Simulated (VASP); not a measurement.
# BaTiO3 (Pm-3m) in VASP: notebook

The runs below take BaTiO3 through single point, with PBEsol.

Everything below comes from runs of VASP 6.6.1. Logs are shortened: lines on timing, memory, paths and dates and some standing lists are left out, and cuts for length are marked.

**1. The cell of the first run**

The structure is cubic, space group Pm-3m (No. 221). The conventional cell has a = 3.970 Å, b = 3.970 Å, c = 3.970 Å, α = 90.00°, β = 90.00°, γ = 90.00°. Within 3.7 Å of Ba (site symmetry m-3m) lie 12 O at 2.81 Å and 8 Ti at 3.44 Å. O (site symmetry 4/mmm) has 2 Ti at 1.99 Å within 2.6 Å. Within 2.6 Å of Ti (site symmetry m-3m) lie 6 O at 1.99 Å.

**2. Single point, PBEsol**

Contents of INCAR:

```
PREC = Accurate
ENCUT = 600
EDIFF = 1E-6
ISMEAR = 0
SIGMA = 0.1
LREAL = False
LASPH = True
NELM = 120
ALGO = Normal
ISIF = 2
LWAVE = False
LCHARG = True
GGA = PS
LELF = True
LVHAR = True
NBANDS = 28
GGA_COMPAT = False
```

Contents of KPOINTS:

```
regular mesh
0
Gamma
  4 4 4
```

Contents of POSCAR:

```
BaTiO3
1.0
    3.9701864740      0.0000000000      0.0000000000
    0.0000000000      3.9701864740      0.0000000000
    0.0000000000      0.0000000000      3.9701864740
Ba O Ti
1 3 1
Direct
    0.0000000000      0.0000000000      0.0000000000
    0.5000000000      0.5000000000      0.0000000000
    0.0000000000      0.5000000000      0.5000000000
    0.5000000000      0.0000000000      0.5000000000
    0.5000000000      0.5000000000      0.5000000000
```

Potentials or basis: VASP PAW PBE potentials, release 64 (Ba_sv, O, Ti_sv).

Launch:

```bash
cat potpaw_PBE.64/Ba_sv/POTCAR potpaw_PBE.64/O/POTCAR potpaw_PBE.64/Ti_sv/POTCAR > POTCAR
mpirun -np 1 vasp_std > vasp.out
```

OUTCAR:

```text
PREC = Accurate
   ENCUT = 600
   EDIFF = 1E-6
   ISMEAR = 0
   LREAL = False
   LASPH = True
   NELM = 120
   ISIF = 2
   GGA = PS

 ion  position               nearest neighbor table
   1  0.000  0.000  0.000-   2 2.81   3 2.81   4 2.81   3 2.81   4 2.81   2 2.81   3 2.81   3 2.81
                             2 2.81   4 2.81   4 2.81   2 2.81   5 3.44   5 3.44   5 3.44   5 3.44
   2  0.500  0.500  0.000-   5 1.99   5 1.99   1 2.81   1 2.81   1 2.81   1 2.81
   3  0.000  0.500  0.500-   5 1.99   5 1.99   1 2.81   1 2.81   1 2.81   1 2.81
   4  0.500  0.000  0.500-   5 1.99   5 1.99   1 2.81   1 2.81   1 2.81   1 2.81
   5  0.500  0.500  0.500-   2 1.99   3 1.99   4 1.99   2 1.99   4 1.99   3 1.99   1 3.44   1 3.44
                             1 3.44   1 3.44   1 3.44   1 3.44   1 3.44   1 3.44

  LATTYP: Found a simple cubic cell.
 ALAT       =     3.9701864740

  Lattice vectors:

 A1 = (   3.9701864740,   0.0000000000,   0.0000000000)
 A2 = (   0.0000000000,   3.9701864740,   0.0000000000)
 A3 = (   0.0000000000,   0.0000000000,   3.9701864740)

Analysis of symmetry for initial positions (statically):
=====================================================================
 Subroutine PRICEL returns:
 Original cell was already a primitive cell.

 Routine SETGRP: Setting up the symmetry group for a
 simple cubic supercell.

 Subroutine GETGRP returns: Found 48 space group operations
 (whereof 48 operations were pure point group operations)
 out of a pool of 48 trial point group operations.

The static configuration has the point symmetry O_h .

Analysis of symmetry for dynamics (positions and initial velocities):
=====================================================================
 Subroutine PRICEL returns:
 Original cell was already a primitive cell.

 Routine SETGRP: Setting up the symmetry group for a
 simple cubic supercell.

 Subroutine GETGRP returns: Found 48 space group operations
 (whereof 48 operations were pure point group operations)
 out of a pool of 48 trial point group operations.

The dynamic configuration has the point symmetry O_h .

 Subroutine INISYM returns: Found 48 space group operations
 (whereof 48 operations are pure point group operations),
 and found     1 'primitive' translations

----------------------------------------------------------------------------------------

                                     Primitive cell

  volume of cell :      62.5796

  direct lattice vectors                    reciprocal lattice vectors
     3.970186474  0.000000000  0.000000000     0.251877338  0.000000000  0.000000000
     0.000000000  3.970186474  0.000000000     0.000000000  0.251877338  0.000000000
     0.000000000  0.000000000  3.970186474     0.000000000  0.000000000  0.251877338

  length of vectors
     3.970186474  3.970186474  3.970186474     0.251877338  0.251877338  0.251877338

  position of ions in fractional coordinates (direct lattice)
     0.000000000  0.000000000  0.000000000
     0.500000000  0.500000000  0.000000000
     0.000000000  0.500000000  0.500000000
     0.500000000  0.000000000  0.500000000
     0.500000000  0.500000000  0.500000000

  ion indices of the primitive-cell ions
   primitive index   ion index
                 1           1
                 2           2
                 3           3
                 4           4
                 5           5

----------------------------------------------------------------------------------------

 KPOINTS: regular mesh

Automatic generation of k-mesh.
 Grid dimensions read from file:
 generate k-points for:    4    4    4

 Generating k-lattice:

  Cartesian coordinates                     Fractional coordinates (reciprocal lattice)
     0.062969334  0.000000000  0.000000000     0.250000000  0.000000000  0.000000000
     0.000000000  0.062969334  0.000000000     0.000000000  0.250000000  0.000000000
     0.000000000  0.000000000  0.062969334     0.000000000  0.000000000  0.250000000

  Length of vectors
     0.062969334  0.062969334  0.062969334

  Shift w.r.t. Gamma in fractional coordinates (k-lattice)
     0.000000000  0.000000000  0.000000000

 Subroutine IBZKPT returns following result:
 ===========================================

 Found     10 irreducible k-points:

 Following reciprocal coordinates:
            Coordinates               Weight
  0.000000  0.000000  0.000000      1.000000
  0.250000  0.000000  0.000000      6.000000
  0.500000  0.000000  0.000000      3.000000
  0.250000  0.250000  0.000000     12.000000
  0.500000  0.250000  0.000000     12.000000
  0.500000  0.500000  0.000000      3.000000
  0.250000  0.250000  0.250000      8.000000
  0.500000  0.250000  0.250000     12.000000
  0.500000  0.500000  0.250000      6.000000
  0.500000  0.500000  0.500000      1.000000
   k-points           NKPTS =     10   k-points in BZ     NKDIM =     10   number of bands    NBANDS=     28
   number of dos      NEDOS =    301   number of ions     NIONS =      5
   total plane-waves  NPLWV =  32768
   dimension x,y,z NGX =    32 NGY =   32 NGZ =   32
   dimension x,y,z NGXF=    64 NGYF=   64 NGZF=   64
   ions per type =               1   3   1
   NGX,Y,Z   is equivalent  to a cutoff of  13.40, 13.40, 13.40 a.u.
   NGXF,Y,Z  is equivalent  to a cutoff of  26.80, 26.80, 26.80 a.u.
 SYSTEM =  unknown system
   PREC   = accura    normal or accurate (medium, high low for compatibility)
   ISTART =      0    job   : 0-new  1-cont  2-samecut
   ICHARG =      2    charge: 1-file 2-atom 10-const
   ISPIN  =      1    spin polarized calculation?
   LNONCOLLINEAR =      F non collinear calculations
   LSORBIT =      F    spin-orbit coupling
   LASPH  =      T    aspherical Exc in radial PAW
   ENCUT  =  600.0 eV  44.10 Ry    6.64 a.u.   7.93  7.93  7.93*2*pi/ulx,y,z
   NELM   =    120;   NELMIN=  2; NELMDL= -5     # of ELM steps
   EDIFF  = 0.1E-05   stopping-criterion for ELM
   LREAL  =      F    real-space projection
   EDIFFG = 0.1E-04   stopping-criterion for IOM
   NSW    =      0    number of steps for IOM
   IBRION =     -1    ionic relax: 0-MD 1-quasi-New 2-CG
   NFREE  =      0    steps in history (QN), initial steepest desc. (CG)
   ISIF   =      2    stress and relaxation
   ISYM   =      2    0-nonsym 1-usesym 2-fastsym
   POTIM  = 0.5000    time-step for ionic-motion
   TEBEG  =    0.0;   TEEND  =   0.0 temperature during run
   PSTRESS=    0.0 pullay stress
   NELECT =      40.0000    total number of electrons
   NUPDOWN=      -1.0000    fix difference up-down
   EMIN   =  10.00;   EMAX   =-10.00  energy-range for DOS
   EFERMI =   0.00;   METHOD = LEGACY
   ISMEAR =     0;   SIGMA  =   0.10  broadening in eV -4-tet -1-fermi 0-gaus
   EFERMI_NEDOS =   21; number of points for ismear=-14 and -15
   IALGO  =     38    algorithm
   IMIX   =      4    mixing-type and parameters
     AMIX     =   0.40;   BMIX     =  1.00
     AMIX_MAG =   1.60;   BMIX_MAG =  1.00
  volume/ion in A,a.u.               =      12.52        84.46
  Fermi-wavevector in a.u.,A,eV,Ry     =   1.410210  2.664911 27.057817  1.988693
  Thomas-Fermi vector in A             =   2.532187
   LORBIT       =      0    0 simple, 1 ext, 2 COOP (PROOUT), +10 PAW based schemes
   GGA     = PS    functional components
   LHFCALC =     F    Hartree Fock is set to
   AEXX    =    0.0000 exact exchange contribution
   IVDW    =     0    specifies the selected vdW correction
   LEPSILON=     F    determine dielectric tensor
   LRPA    =     F    only Hartree local field effects (RPA)
 non-spin polarized calculation
 Gauss-broadening in eV      SIGMA  =   0.10
  energy-cutoff  :      600.00
  volume of cell :       62.58
 maximum number of plane-waves:      2176
 NGX is ok and might be reduce to    32
   NGX = 15   NGY = 15   NGZ = 15

 number of electron      39.9999981 magnetization

 Free energy of the ion-electron system (eV)
  ---------------------------------------------------
  ext. energy  EPLUGINS =         0.00000000
  ---------------------------------------------------
  free energy    TOTEN  =       -41.96484017 eV

  energy without entropy =      -41.96484017  energy(sigma->0) =      -41.96484017

 E-fermi :   4.3776     XC(G=0): -11.6463

 val. band max:        3.8838906498   @ k =   0.5000   0.5000   0.5000
 cond. band min:       5.6102749810   @ k =   0.0000   0.0000   0.0000
 fundamental gap:      1.7263843312
 Fermi energy:         4.3776226338

 k-point     1 :       0.0000    0.0000    0.0000
  band No.  band energies     occupation
      1     -52.4095      2.00000
      2     -28.7467      2.00000
      3     -28.7467      2.00000
      4     -28.7467      2.00000
      5     -20.8244      2.00000
      6     -12.9869      2.00000
[... 20 lines left out ...]
     27       8.8227      0.00000
     28      11.3390      0.00000

 k-point     2 :       0.2500    0.0000    0.0000
  band No.  band energies     occupation
      1     -52.4089      2.00000
      2     -28.7771      2.00000
      3     -28.7455      2.00000
      4     -28.7455      2.00000
      5     -20.7551      2.00000
      6     -13.0852      2.00000
[... 20 lines left out ...]
     27      10.0002      0.00000
     28      12.3176      0.00000

 k-point     3 :       0.5000    0.0000    0.0000
  band No.  band energies     occupation
      1     -52.4082      2.00000
      2     -28.8073      2.00000
      3     -28.7443      2.00000
      4     -28.7443      2.00000
      5     -20.6836      2.00000
      6     -13.2733      2.00000
[... 20 lines left out ...]
     27      11.5188      0.00000
     28      12.1166      0.00000

 k-point     4 :       0.2500    0.2500    0.0000
  band No.  band energies     occupation
      1     -52.4082      2.00000
      2     -28.7760      2.00000
      3     -28.7749      2.00000
      4     -28.7443      2.00000
      5     -20.6985      2.00000
      6     -12.9765      2.00000
[... 20 lines left out ...]
     27      11.1348      0.00000
     28      12.5684      0.00000

 k-point     5 :       0.5000    0.2500    0.0000
  band No.  band energies     occupation
      1     -52.4077      2.00000
      2     -28.8052      2.00000
      3     -28.7738      2.00000
      4     -28.7432      2.00000
      5     -20.6403      2.00000
      6     -12.9916      2.00000
[... 20 lines left out ...]
     27      12.5820      0.00000
     28      12.7056      0.00000

 k-point     6 :       0.5000    0.5000    0.0000
  band No.  band energies     occupation
      1     -52.4071      2.00000
      2     -28.8030      2.00000
      3     -28.8030      2.00000
      4     -28.7420      2.00000
      5     -20.5959      2.00000
      6     -12.6412      2.00000
[... 20 lines left out ...]
     27      12.1726      0.00000
     28      13.9209      0.00000

 k-point     7 :       0.2500    0.2500    0.2500
  band No.  band energies     occupation
      1     -52.4077      2.00000
      2     -28.7748      2.00000
      3     -28.7736      2.00000
      4     -28.7736      2.00000
      5     -20.6496      2.00000
      6     -12.7897      2.00000
[... 20 lines left out ...]
     27      11.3601      0.00000
     28      12.0997      0.00000

 k-point     8 :       0.5000    0.2500    0.2500
  band No.  band energies     occupation
      1     -52.4071      2.00000
      2     -28.8034      2.00000
      3     -28.7728      2.00000
      4     -28.7723      2.00000
      5     -20.5995      2.00000
      6     -12.7057      2.00000
[... 20 lines left out ...]
     27      12.2430      0.00000
     28      12.2521      0.00000

 k-point     9 :       0.5000    0.5000    0.2500
  band No.  band energies     occupation
      1     -52.4065      2.00000
      2     -28.8016      2.00000
      3     -28.8016      2.00000
      4     -28.7712      2.00000
      5     -20.5580      2.00000
      6     -12.3474      2.00000
[... 20 lines left out ...]
     27      12.0205      0.00000
     28      12.0205      0.00000

 k-point    10 :       0.5000    0.5000    0.5000
  band No.  band energies     occupation
      1     -52.4059      2.00000
      2     -28.8001      2.00000
      3     -28.8001      2.00000
      4     -28.8001      2.00000
      5     -20.5194      2.00000
      6     -12.0286      2.00000
[... 20 lines left out ...]
     27      11.8552      0.00000
     28      11.8552      0.00000

------------------------ aborting loop because EDIFF is reached ----------------------------------------

  FORCE on cell =-STRESS in cart. coord.  units (eV):
  Direction    XX          YY          ZZ          XY          YZ          ZX
  --------------------------------------------------------------------------------------
  -------------------------------------------------------------------------------------
  Total        0.7376994      0.7376994      0.7376994     -0.0000000     -0.0000000      0.0000000
  in kB       18.8867529     18.8867529     18.8867529     -0.0000000     -0.0000000      0.0000000
  external PRESSURE =      18.8867529 kB  Pullay stress =       0.0000000 kB

 VOLUME and BASIS-vectors are now :
 -----------------------------------------------------------------------------
  energy-cutoff  :      600.00
  volume of cell :       62.58
      direct lattice vectors                 reciprocal lattice vectors
     3.970186474  0.000000000  0.000000000     0.251877338  0.000000000  0.000000000
     0.000000000  3.970186474  0.000000000     0.000000000  0.251877338  0.000000000
     0.000000000  0.000000000  3.970186474     0.000000000  0.000000000  0.251877338

 POSITION                                       TOTAL-FORCE (eV/Angst)
 -----------------------------------------------------------------------------------
      0.00000      0.00000      0.00000         0.000000      0.000000      0.000000
      1.98509      1.98509      0.00000         0.000000      0.000000      0.000000
      0.00000      1.98509      1.98509         0.000000      0.000000      0.000000
      1.98509      0.00000      1.98509         0.000000      0.000000      0.000000
      1.98509      1.98509      1.98509         0.000000      0.000000      0.000000
 -----------------------------------------------------------------------------------
    total drift:                                0.000000     -0.000000     -0.000000

  FREE ENERGIE OF THE ION-ELECTRON SYSTEM (eV)
  ---------------------------------------------------
  free  energy   TOTEN  =       -41.9648401721 eV

  energy  without entropy=      -41.9648401721  energy(sigma->0) =      -41.96484017
```

Wall time 13 s (1 thread of AMD EPYC 9R45 (Zen 5), shared host); peak memory 0.15 GiB.

What came out:

- Free energy: -41.9648 eV
- Pressure: 1.9 GPa
- Band gap on the k mesh: 1.73 eV (least direct gap 1.85 eV)

Caveat: the PAW data sets were made with another functional, which shifts forces and pressure a little; spin-orbit coupling is left out, which moves the levels of the heavy elements. A k mesh can miss the band edges.

**3. Single point, PBEsol**

Contents of INCAR:

```
  PREC = Accurate
  ENCUT = 600
  EDIFF = 1E-6
  ISMEAR = 0
  SIGMA = 0.02
  LREAL = F
  LASPH = T
  NELM = 120
  ALGO = Normal
  ISIF = 2
  LWAVE = F
  LCHARG = F
  GGA = PS
  NBANDS = 28
  GGA_COMPAT = F
```

Contents of KPOINTS:

```
Automatic mesh
0
Gamma
  8 8 8
```

POSCAR is that of step 2.

Potentials or basis: VASP PAW PBE potentials, release 64 (Ba_sv, O, Ti_sv).

Launch:

```bash
cat potpaw_PBE.64/Ba_sv/POTCAR potpaw_PBE.64/O/POTCAR potpaw_PBE.64/Ti_sv/POTCAR > POTCAR
mpirun -np 1 vasp_std > vasp.out
```

Run time: 37 s. Hardware: 1 thread of AMD EPYC 9R45 (Zen 5), shared host; peak memory 0.2 GiB.

Results (log left out):

```
Free energy            : -41.9827 eV
Pressure               : 1.8 GPa
Band gap on the k mesh : 1.75 eV (least direct gap 1.87 eV)
```

Levels at points of the mesh, in eV from the valence-band top:
```csv
k point,band 16,band 17,band 18,band 19,band 20,band 21,band 22,band 23,band 24,band 25
"(0.00, 0.00, 0.00)",-1.15,-1.15,-0.12,-0.12,-0.12,1.75,1.75,1.75,4.10,4.10
"(0.50, 0.00, 0.00)",-2.03,-1.88,-1.88,-0.72,-0.72,1.92,3.61,3.61,4.11,6.19
"(0.50, 0.50, 0.00)",-2.83,-1.73,-0.86,-0.86,-0.10,3.62,3.62,4.04,4.99,7.91
"(0.50, 0.50, 0.50)",-2.41,-2.41,0.00,0.00,0.00,4.32,4.32,4.32,6.74,6.74
```

Caveat: the PAW data sets were made with another functional, which shifts forces and pressure a little; spin-orbit coupling is left out, which moves the levels of the heavy elements. A k mesh can miss the band edges.
